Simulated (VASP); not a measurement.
# CuP (Fm-3m) in VASP: single point with PBE+U

Aim: the single point of CuP with PBE+U.

Everything below comes from runs of VASP 6.6.1. Logs are shortened: lines on timing, memory, paths and dates and some standing lists are left out, and cuts for length are marked.

### Step 1. The cell of the first run

It takes space group Fm-3m (No. 225, cubic). Conventional cell: a = 4.915 Å, b = 4.915 Å, c = 4.915 Å, α = 90.00°, β = 90.00°, γ = 90.00°. Cu (site symmetry m-3m) has 6 P at 2.46 Å within 3.2 Å. Within 3.2 Å of P (site symmetry m-3m) lie 6 Cu at 2.46 Å.

### Step 2. Single point, PBE+U, collinear spin

INCAR reads:

```
SYSTEM = CuP
  PREC = Accurate
  ENCUT = 600
  EDIFF = 1E-6
  ISMEAR = -1
  SIGMA = 0.0246
  LREAL = .False.
  LASPH = .True.
  NELM = 200
  ALGO = Normal
  ISIF = 2
  LWAVE = .False.
  LCHARG = .False.
  ISPIN = 2
  MAGMOM = 2 0
  LORBIT = 11
  LMAXMIX = 4
  LDAU = .True.
  LDAUTYPE = 2
  LDAUL = 2 -1
  LDAUU = 3.46 0
  LDAUJ = 0 0
  LDAUPRINT = 1
  GGA = PE
  NBANDS = 19
  GGA_COMPAT = .False.
```

KPOINTS reads:

```
regular mesh
0
Gamma
  8 8 8
  0 0 0
```

POSCAR reads:

```
CuP
1.0
    0.0000000000      2.4576570100      2.4576570100
    2.4576570100      0.0000000000      2.4576570100
    2.4576570100      2.4576570100      0.0000000000
Cu P
1 1
Direct
    0.0000000000      0.0000000000      0.0000000000
    0.5000000000      0.5000000000      0.5000000000
```

Potentials or basis: VASP PAW PBE potentials, release 64 (Cu, P).

Command:

```bash
$ cat potpaw_PBE.64/Cu/POTCAR potpaw_PBE.64/P/POTCAR > POTCAR
$ mpirun -np 1 vasp_std > vasp.out
```

OUTCAR:

```text
SYSTEM = CuP
   PREC = Accurate
   ENCUT = 600
   EDIFF = 1E-6
   ISMEAR = -1
   LREAL = .False.
   LASPH = .True.
   NELM = 200
   ISIF = 2
   ISPIN = 2
   LORBIT = 11
   GGA = PE

 ion  position               nearest neighbor table
   1  0.000  0.000  0.000-   2 2.46   2 2.46   2 2.46   2 2.46   2 2.46   2 2.46
   2  0.500  0.500  0.500-   1 2.46   1 2.46   1 2.46   1 2.46   1 2.46   1 2.46

  LATTYP: Found a face centered cubic cell.
 ALAT       =     4.9153140200

  Lattice vectors:

 A1 = (   0.0000000000,   2.4576570100,   2.4576570100)
 A2 = (   2.4576570100,   0.0000000000,   2.4576570100)
 A3 = (   2.4576570100,   2.4576570100,   0.0000000000)

Analysis of symmetry for initial positions (statically):
=====================================================================
 Subroutine PRICEL returns:
 Original cell was already a primitive cell.

 Routine SETGRP: Setting up the symmetry group for a
 face centered cubic supercell.

 Subroutine GETGRP returns: Found 48 space group operations
 (whereof 48 operations were pure point group operations)
 out of a pool of 48 trial point group operations.

The static configuration has the point symmetry O_h .

Analysis of symmetry for dynamics (positions and initial velocities):
=====================================================================
 Subroutine PRICEL returns:
 Original cell was already a primitive cell.

 Routine SETGRP: Setting up the symmetry group for a
 face centered cubic supercell.

 Subroutine GETGRP returns: Found 48 space group operations
 (whereof 48 operations were pure point group operations)
 out of a pool of 48 trial point group operations.

The dynamic configuration has the point symmetry O_h .

Analysis of structural, dynamic, and magnetic symmetry:
=====================================================================
 Subroutine PRICEL returns:
 Original cell was already a primitive cell.
[... 174 lines left out ...]
  o =  0.8941  v =  0.0000  0.0000  0.0000  0.0000  0.0000  0.0000 -0.0000 -0.8103  0.0000 -0.5860      0.0000  0.0000  0.0000  0.0000  0.0000  0.0000  0.0000  0.0000  0.0000  0.0000
  o =  0.8942  v =  0.0000 -0.0000 -0.8202 -0.0000 -0.5720  0.0000  0.0000  0.0000  0.0000  0.0000      0.0000  0.0000  0.0000  0.0000  0.0000  0.0000  0.0000  0.0000  0.0000  0.0000
  o =  0.8942  v =  0.0000  0.0000  0.5720 -0.0000 -0.8202  0.0000  0.0000  0.0000  0.0000  0.0000      0.0000  0.0000  0.0000  0.0000  0.0000  0.0000  0.0000  0.0000  0.0000  0.0000
  o =  0.9488  v =  0.0000  0.0000  0.0000  0.0000  0.0000  1.0000  0.0000  0.0000  0.0000  0.0000      0.0000  0.0000  0.0000  0.0000  0.0000  0.0000  0.0000  0.0000  0.0000  0.0000
  o =  0.9488  v =  0.0000  0.0000  0.0000  0.0000  0.0000  0.0000 -0.0386  0.0000  0.9993 -0.0000      0.0000  0.0000  0.0000  0.0000  0.0000  0.0000  0.0000  0.0000  0.0000  0.0000
  o =  0.9488  v =  0.0000  0.0000  0.0000  0.0000  0.0000  0.0000 -0.9993  0.0000 -0.0386  0.0000      0.0000  0.0000  0.0000  0.0000  0.0000  0.0000  0.0000  0.0000  0.0000  0.0000
  o =  0.9488  v =  0.0000 -0.9995  0.0000 -0.0327 -0.0000  0.0000  0.0000  0.0000  0.0000  0.0000      0.0000  0.0000  0.0000  0.0000  0.0000  0.0000  0.0000  0.0000  0.0000  0.0000
  o =  0.9488  v =  1.0000  0.0000  0.0000  0.0000  0.0000  0.0000  0.0000  0.0000  0.0000  0.0000      0.0000  0.0000  0.0000  0.0000  0.0000  0.0000  0.0000  0.0000  0.0000  0.0000
  o =  0.9488  v =  0.0000 -0.0327  0.0000  0.9995 -0.0000  0.0000  0.0000  0.0000  0.0000  0.0000      0.0000  0.0000  0.0000  0.0000  0.0000  0.0000  0.0000  0.0000  0.0000  0.0000

 number of electron      15.9999994 magnetization       0.0000621

 Free energy of the ion-electron system (eV)
  ---------------------------------------------------
  ext. energy  EPLUGINS =         0.00000000
  ---------------------------------------------------
  free energy    TOTEN  =        -7.44966801 eV

  energy without entropy =       -7.44729007  energy(sigma->0) =       -7.44847904

 E-fermi :   6.8210     XC(G=0): -11.3032

 val. band max:        6.7965790130   @ k =   0.1250   0.0000   0.0000
 cond. band min:       6.8267861554   @ k =   0.3750   0.2500   0.0000
 fundamental gap:      0.0302071424
 Fermi energy:         6.8210128263

 spin component 1

 k-point     1 :       0.0000    0.0000    0.0000
  band No.  band energies     occupation
      1      -5.9651      1.00000
      2       2.9042      1.00000
      3       2.9042      1.00000
      4       2.9042      1.00000
      5       3.0234      1.00000
      6       3.0234      1.00000
[... 1049 lines left out ...]
     18      28.3404      0.00000
     19      29.4510      0.00000

 [... further k-points ...]

------------------------ aborting loop because EDIFF is reached ----------------------------------------

  FORCE on cell =-STRESS in cart. coord.  units (eV):
  Direction    XX          YY          ZZ          XY          YZ          ZX
  --------------------------------------------------------------------------------------
  -------------------------------------------------------------------------------------
  Total       -0.8230916     -0.8230916     -0.8230916     -0.0000000      0.0000000     -0.0000000
  in kB      -44.4186094    -44.4186094    -44.4186094     -0.0000000      0.0000000     -0.0000000
  external PRESSURE =     -44.4186094 kB  Pullay stress =       0.0000000 kB

 VOLUME and BASIS-vectors are now :
 -----------------------------------------------------------------------------
  energy-cutoff  :      600.00
  volume of cell :       29.69
      direct lattice vectors                 reciprocal lattice vectors
     0.000000000  2.457657010  2.457657010    -0.203445801  0.203445801  0.203445801
     2.457657010  0.000000000  2.457657010     0.203445801 -0.203445801  0.203445801
     2.457657010  2.457657010  0.000000000     0.203445801  0.203445801 -0.203445801

 POSITION                                       TOTAL-FORCE (eV/Angst)
 -----------------------------------------------------------------------------------
      0.00000      0.00000      0.00000        -0.000000      0.000000     -0.000000
      2.45766      2.45766      2.45766         0.000000     -0.000000      0.000000
 -----------------------------------------------------------------------------------
    total drift:                               -0.000000      0.000000      0.000000

  FREE ENERGIE OF THE ION-ELECTRON SYSTEM (eV)
  ---------------------------------------------------
  free  energy   TOTEN  =        -7.4496680058 eV

  energy  without entropy=       -7.4472900739  energy(sigma->0) =       -7.44847904

 total charge

# of ion       s       p       d       tot
------------------------------------------
    1        0.428   0.361   9.248  10.038
    2        1.091   1.304   0.000   2.395
--------------------------------------------------
tot          1.519   1.665   9.248  12.432

 magnetization (x)

# of ion       s       p       d       tot
------------------------------------------
    1       -0.000   0.000   0.000   0.000
    2        0.000   0.000   0.000   0.000
--------------------------------------------------
tot         -0.000   0.000   0.000   0.000
```

stdout:

```text
POSCAR found type information on POSCAR CuP
 POSCAR found :  2 types and       2 ions
 scaLAPACK will be used
 LDA part: xc-table for (Slater+PW92), standard interpolation
 POSCAR, INCAR and KPOINTS ok, starting setup
 FFT: planning ... GRIDC
 FFT: planning ... GRID_SOFT
 FFT: planning ... GRID
 WAVECAR not read
 entering main loop
```

Wall time 30 s (1 thread of Intel Xeon 8481C, shared host); peak memory 0.19 GiB.

Results:

```
Free energy                                           : -7.4497 eV
Pressure                                              : -4.4 GPa
Band gap on the k mesh                                : zero (filled and empty bands overlap)
Net moment                                            : 0.00 μB per cell
Valence electrons inside the program's atomic spheres : Cu 10.04; P 2.40
```

Levels at points of the mesh, in eV from the Fermi level:
Spin up:
```csv
k point,band 4,band 5,band 6,band 7,band 8,band 9,band 10,band 11,band 12,band 13
"(0.00, 0.00, 0.00)",-3.92,-3.80,-3.80,1.20,1.20,1.20,6.43,9.21,9.21,9.21
"(0.50, 0.00, 0.00)",-4.55,-3.51,-3.51,-3.00,2.31,2.31,5.09,6.10,6.10,11.04
"(0.50, 0.50, 0.00)",-3.60,-3.42,-3.42,-2.52,-1.53,-1.53,1.59,5.52,15.46,15.51
```
Spin down:
```tsv
k point	band 4	band 5	band 6	band 7	band 8	band 9	band 10	band 11	band 12	band 13
(0.00, 0.00, 0.00)	-3.92	-3.80	-3.80	1.20	1.20	1.20	6.43	9.21	9.21	9.21
(0.50, 0.00, 0.00)	-4.55	-3.51	-3.51	-3.00	2.31	2.31	5.09	6.10	6.10	11.04
(0.50, 0.50, 0.00)	-3.60	-3.42	-3.42	-2.52	-1.53	-1.53	1.59	5.52	15.46	15.51
```

Eigenvalues of the final occupation matrices:
| site | spin | trace | eigenvalues |
| --- | --- | --- | --- |
| site 1 d | 1 | 4.63 | 0.89 0.89 0.95 0.95 0.95 |
| site 1 d | 2 | 4.63 | 0.89 0.89 0.95 0.95 0.95 |

Caveat: the cell stands under tension; the U is typed as a test and isn't derived for this compound.

The gap in the log of VASP goes by the Fermi energy; the results here count the filled bands.